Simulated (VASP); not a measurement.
# AlN in VASP: single point with PBE+D3(BJ)

Aim: the single point of AlN with PBE+D3(BJ).

All numbers are computed with VASP 6.6.1; they aren't measurements. Logs are shortened: lines on timing, memory, paths and dates and some standing lists are left out, and cuts for length are marked.

### 1 The cell of the first run

The cell holds a slab with vacuum, 4 atoms: a = 3.121 Å, b = 3.121 Å, c = 17.500 Å, α = 90.00°, β = 90.00°, γ = 120.00°.

### 2 Single point, PBE+D3(BJ) (layers slid over each other)

The input, INCAR:

```
SYSTEM = AlN
PREC     = Accurate       ! precision mode
ENCUT    = 520            ! plane-wave cutoff, eV
EDIFF    = 1E-6           ! SCF threshold, eV
ISMEAR   = 0              ! smearing method
SIGMA    = 0.05           ! smearing width, eV
LREAL    = .FALSE.        ! projectors in reciprocal space
LASPH    = .TRUE.         ! aspherical terms in the spheres
NELM     = 120            ! most SCF steps
ALGO     = Normal         ! electronic algorithm
ISIF     = 2              ! what is computed and relaxed
LWAVE    = .FALSE.        ! write WAVECAR
LCHARG   = .FALSE.        ! write CHGCAR
LDIPOL   = .TRUE.       
IDIPOL   = 3            
DIPOL    = 0.5 0.5 0.374
GGA      = PE             ! functional
IVDW     = 12             ! dispersion correction
NBANDS   = 16             ! bands
GGA_COMPAT= .FALSE.      
NELMDL   = -8
```

The input, KPOINTS:

```
regular mesh
0
G
  9 9 1
  0 0 0
```

The input, POSCAR:

```
AlN
1.0
    3.1210849907      0.0000000000      0.0000000000
   -1.5605424954      2.7029388893      0.0000000000
    0.0000000000      0.0000000000     17.5000000000
Al N
2 2
Direct
    0.3333333333      0.6666666667      0.2571428571
    0.3333333333      1.1666666667      0.4914285714
    0.6666666667      0.3333333333      0.2571428571
    0.6666666667      0.8333333333      0.4914285714
```

Potentials or basis: VASP PAW PBE potentials, release 64 (Al, N).

The run is started by

```
cat potpaw_PBE.64/Al/POTCAR potpaw_PBE.64/N/POTCAR > POTCAR
mpirun -np 1 vasp_std > vasp.out
```

OUTCAR:

```text
SYSTEM = AlN
   PREC = Accurate
   ENCUT = 520
   EDIFF = 1E-6
   ISMEAR = 0
   LREAL = .FALSE.
   LASPH = .TRUE.
   NELM = 120
   ISIF = 2
   GGA = PE
   IVDW = 12
   NELMDL = -8
 IVDW          = 12

 ion  position               nearest neighbor table
   1  0.333  0.667  0.257-   3 1.80   3 1.80   3 1.80
   2  0.333  0.167  0.491-   4 1.80   4 1.80   4 1.80
   3  0.667  0.333  0.257-   1 1.80   1 1.80   1 1.80
   4  0.667  0.833  0.491-   2 1.80   2 1.80   2 1.80

  LATTYP: Found a hexagonal cell.
 ALAT       =     3.1210849907
 C/A-ratio  =     5.6070244970

  Lattice vectors:

 A1 = (   3.1210849907,   0.0000000000,   0.0000000000)
 A2 = (  -1.5605424954,   2.7029388893,   0.0000000000)
 A3 = (   0.0000000000,   0.0000000000,  17.5000000000)

Analysis of symmetry for initial positions (statically):
=====================================================================
 Subroutine PRICEL returns:
 Original cell was already a primitive cell.

 Routine SETGRP: Setting up the symmetry group for a
 hexagonal supercell.

 Subroutine GETGRP returns: Found  4 space group operations
 (whereof  2 operations were pure point group operations)
 out of a pool of 24 trial point group operations.

The static configuration has the point symmetry C_1h.
 The point group associated with its full space group is C_2v.

Analysis of symmetry for dynamics (positions and initial velocities):
=====================================================================
 Subroutine PRICEL returns:
 Original cell was already a primitive cell.

 Routine SETGRP: Setting up the symmetry group for a
 hexagonal supercell.

 Subroutine GETGRP returns: Found  4 space group operations
 (whereof  2 operations were pure point group operations)
 out of a pool of 24 trial point group operations.

The dynamic configuration has the point symmetry C_1h.
 The point group associated with its full space group is C_2v.

 Subroutine INISYM returns: Found  4 space group operations
 (whereof  2 operations are pure point group operations),
 and found     1 'primitive' translations

----------------------------------------------------------------------------------------

                                     Primitive cell

  volume of cell :     147.6318

  direct lattice vectors                    reciprocal lattice vectors
     3.121084991  0.000000000  0.000000000     0.320401400  0.184983834  0.000000000
    -1.560542495  2.702938889  0.000000000     0.000000000  0.369967669  0.000000000
     0.000000000  0.000000000 17.500000000     0.000000000  0.000000000  0.057142857

  length of vectors
     3.121084991  3.121084991 17.500000000     0.369967669  0.369967669  0.057142857

  position of ions in fractional coordinates (direct lattice)
     0.333333333  0.666666667  0.257142857
     0.333333333  0.166666667  0.491428571
     0.666666667  0.333333333  0.257142857
     0.666666667  0.833333333  0.491428571

  ion indices of the primitive-cell ions
   primitive index   ion index
                 1           1
                 2           2
                 3           3
                 4           4

----------------------------------------------------------------------------------------

 KPOINTS: regular mesh

Automatic generation of k-mesh.
 Grid dimensions read from file:
 generate k-points for:    9    9    1

 Generating k-lattice:

  Cartesian coordinates                     Fractional coordinates (reciprocal lattice)
     0.035600156  0.020553759  0.000000000     0.111111111  0.000000000  0.000000000
     0.000000000  0.041107519  0.000000000     0.000000000  0.111111111  0.000000000
     0.000000000  0.000000000  0.057142857     0.000000000  0.000000000  1.000000000

  Length of vectors
     0.041107519  0.041107519  0.057142857

  Shift w.r.t. Gamma in fractional coordinates (k-lattice)
     0.000000000  0.000000000  0.000000000

 Subroutine IBZKPT returns following result:
 ===========================================

 Found     25 irreducible k-points:

 Following reciprocal coordinates:
            Coordinates               Weight
  0.000000  0.000000  0.000000      1.000000
  0.111111 -0.000000  0.000000      2.000000
  0.000000  0.111111  0.000000      4.000000
  0.222222  0.000000  0.000000      2.000000
  0.000000  0.222222  0.000000      4.000000
  0.333333  0.000000  0.000000      2.000000
[... 16 lines left out ...]
 -0.222222 -0.444444  0.000000      4.000000
  0.444444  0.333333  0.000000      4.000000
   k-points           NKPTS =     25   k-points in BZ     NKDIM =     25   number of bands    NBANDS=     16
   number of dos      NEDOS =    301   number of ions     NIONS =      4
   total plane-waves  NPLWV =  80640
   dimension x,y,z NGX =    24 NGY =   24 NGZ =  140
   dimension x,y,z NGXF=    48 NGYF=   48 NGZF=  280
   ions per type =               2   2
   NGX,Y,Z   is equivalent  to a cutoff of  12.78, 12.78, 13.30 a.u.
   NGXF,Y,Z  is equivalent  to a cutoff of  25.57, 25.57, 26.60 a.u.
 SYSTEM =  AlN
   PREC   = accura    normal or accurate (medium, high low for compatibility)
   ISTART =      0    job   : 0-new  1-cont  2-samecut
   ICHARG =      2    charge: 1-file 2-atom 10-const
   ISPIN  =      1    spin polarized calculation?
   LNONCOLLINEAR =      F non collinear calculations
   LSORBIT =      F    spin-orbit coupling
   LASPH  =      T    aspherical Exc in radial PAW
   ENCUT  =  520.0 eV  38.22 Ry    6.18 a.u.   5.80  5.80 32.54*2*pi/ulx,y,z
   NELM   =    120;   NELMIN=  2; NELMDL= -8     # of ELM steps
   EDIFF  = 0.1E-05   stopping-criterion for ELM
   LREAL  =      F    real-space projection
   EDIFFG = 0.1E-04   stopping-criterion for IOM
   NSW    =      0    number of steps for IOM
   IBRION =     -1    ionic relax: 0-MD 1-quasi-New 2-CG
   NFREE  =      0    steps in history (QN), initial steepest desc. (CG)
   ISIF   =      2    stress and relaxation
   ISYM   =      2    0-nonsym 1-usesym 2-fastsym
   POTIM  = 0.5000    time-step for ionic-motion
   TEBEG  =    0.0;   TEEND  =   0.0 temperature during run
   PSTRESS=    0.0 pullay stress
   NELECT =      16.0000    total number of electrons
   NUPDOWN=      -1.0000    fix difference up-down
   EMIN   =  10.00;   EMAX   =-10.00  energy-range for DOS
   EFERMI =   0.00;   METHOD = LEGACY
   ISMEAR =     0;   SIGMA  =   0.05  broadening in eV -4-tet -1-fermi 0-gaus
   EFERMI_NEDOS =   21; number of points for ismear=-14 and -15
   IALGO  =     38    algorithm
   IMIX   =      4    mixing-type and parameters
     AMIX     =   0.40;   BMIX     =  1.00
     AMIX_MAG =   1.60;   BMIX_MAG =  1.00
  volume/ion in A,a.u.               =      36.91       249.07
  Fermi-wavevector in a.u.,A,eV,Ry     =   0.780527  1.474983  8.288984  0.609223
  Thomas-Fermi vector in A             =   1.883857
   LORBIT       =      0    0 simple, 1 ext, 2 COOP (PROOUT), +10 PAW based schemes
   GGA     = PE    functional components
   LHFCALC =     F    Hartree Fock is set to
   AEXX    =    0.0000 exact exchange contribution
   IVDW    =    12    specifies the selected vdW correction
   LEPSILON=     F    determine dielectric tensor
   LRPA    =     F    only Hartree local field effects (RPA)
 non-spin polarized calculation
 Gauss-broadening in eV      SIGMA  =   0.05
  energy-cutoff  :      520.00
  volume of cell :      147.63
 maximum number of plane-waves:      4006
   NGX = 11   NGY = 11   NGZ = 65

 dipolmoment           0.000000      0.000000      0.000130 electrons x Angstroem

 number of electron      15.9999998 magnetization

 dipolmoment           0.000000      0.000000     -0.000002 electrons x Angstroem

 Free energy of the ion-electron system (eV)
  ---------------------------------------------------
  ext. energy  EPLUGINS =         0.00000000
  ---------------------------------------------------
  free energy    TOTEN  =       -27.76118893 eV

  energy without entropy =      -27.76118893  energy(sigma->0) =      -27.76118893

 E-fermi :  -1.8310     XC(G=0):  -4.3090

 val. band max:       -2.0673604482   @ k =   0.3333   0.3333   0.0000
 cond. band min:       0.4365606156   @ k =   0.0000   0.0000   0.0000
 fundamental gap:      2.5039210637
 Fermi energy:        -1.8310468066

 k-point     1 :       0.0000    0.0000    0.0000
  band No.  band energies     occupation
      1     -15.8217      2.00000
      2     -15.7766      2.00000
      3      -4.7215      2.00000
      4      -4.0349      2.00000
      5      -2.8143      2.00000
      6      -2.8131      2.00000
[... 8 lines left out ...]
     15       6.0515      0.00000
     16       8.1399      0.00000

 k-point     2 :       0.1111   -0.0000    0.0000
  band No.  band energies     occupation
      1     -15.6889      2.00000
      2     -15.6454      2.00000
      3      -4.5465      2.00000
      4      -3.8866      2.00000
      5      -3.4713      2.00000
      6      -3.4204      2.00000
[... 8 lines left out ...]
     15       6.1905      0.00000
     16       8.2629      0.00000

 k-point     3 :       0.0000    0.1111    0.0000
  band No.  band energies     occupation
      1     -15.6888      2.00000
      2     -15.6455      2.00000
      3      -4.5462      2.00000
      4      -3.8885      2.00000
      5      -3.4586      2.00000
      6      -3.4271      2.00000
[... 8 lines left out ...]
     15       6.1962      0.00000
     16       8.2618      0.00000
[... 362 lines left out ...]
 k-point    23 :      -0.2222   -0.4444    0.0000
  band No.  band energies     occupation
      1     -14.3152      2.00000
      2     -14.3101      2.00000
      3      -6.3942      2.00000
      4      -6.3794      2.00000
      5      -4.8937      2.00000
      6      -4.8470      2.00000
[... 8 lines left out ...]
     15       7.2110      0.00000
     16       7.7101      0.00000

 k-point    24 :       0.4444    0.3333    0.0000
  band No.  band energies     occupation
      1     -14.3178      2.00000
      2     -14.3071      2.00000
      3      -6.3994      2.00000
      4      -6.3780      2.00000
      5      -4.8807      2.00000
      6      -4.8568      2.00000
[... 8 lines left out ...]
     15       7.0023      0.00000
     16       7.8553      0.00000

 [... further k-points ...]

------------------------ aborting loop because EDIFF is reached ----------------------------------------

 vacuum level on the upper side and lower side of the slab       (xc-potential included)        -0.146        -0.149

 Edisp (eV)   -0.48536

 E8    (eV) :    -0.1937

  FORCE on cell =-STRESS in cart. coord.  units (eV):
  Direction    XX          YY          ZZ          XY          YZ          ZX
  --------------------------------------------------------------------------------------
  -------------------------------------------------------------------------------------
  Total      -0.11412    -0.04047    -0.50827    -0.06378     0.00000     0.00000
  in kB      -1.23845    -0.43918    -5.51601    -0.69219     0.00000     0.00000
  external pressure =       -2.40 kB  Pullay stress =        0.00 kB

 VOLUME and BASIS-vectors are now :
 -----------------------------------------------------------------------------
  energy-cutoff  :      520.00
  volume of cell :      147.63
      direct lattice vectors                 reciprocal lattice vectors
     3.121084991  0.000000000  0.000000000     0.320401400  0.184983834  0.000000000
    -1.560542495  2.702938889  0.000000000     0.000000000  0.369967669  0.000000000
     0.000000000  0.000000000 17.500000000     0.000000000  0.000000000  0.057142857

 POSITION                                       TOTAL-FORCE (eV/Angst)
 -----------------------------------------------------------------------------------
     -0.00000      1.80196      4.50000         0.012554      0.007248      0.120024
      0.78027      0.45049      8.60000         0.012554      0.007248     -0.120024
      1.56054      0.90098      4.50000        -0.012554     -0.007248     -0.003878
      0.78027      2.25245      8.60000        -0.012554     -0.007248      0.003878
 -----------------------------------------------------------------------------------
    total drift:                                0.000097      0.000058     -0.000051

  FREE ENERGIE OF THE ION-ELECTRON SYSTEM (eV)
  ---------------------------------------------------
  free  energy   TOTEN  =       -28.2465463648 eV

  energy  without entropy=      -28.2465463648  energy(sigma->0) =      -28.24654636

 vacuum level on the upper side and lower side of the slab         3.100         3.099
```

Run time: 78 s. Hardware: 1 thread of Intel Xeon 8481C, shared host; peak memory 0.29 GiB.

Results:

| Item | Value |
| --- | --- |
| Free energy | -28.2465 eV |
| Largest force | 0.121 eV/Å |
| Band gap on the k mesh | 2.50 eV (least direct gap 3.24 eV) |
| Dispersion energy per atom | -0.121 eV |

Forces on the atoms (eV/Å):
```
Al   0.013  0.007  0.120
Al   0.013  0.007 -0.120
N   -0.013 -0.007 -0.004
N   -0.013 -0.007  0.004
```

Caveat: the cell differs from its parent crystal (layers slid over each other).
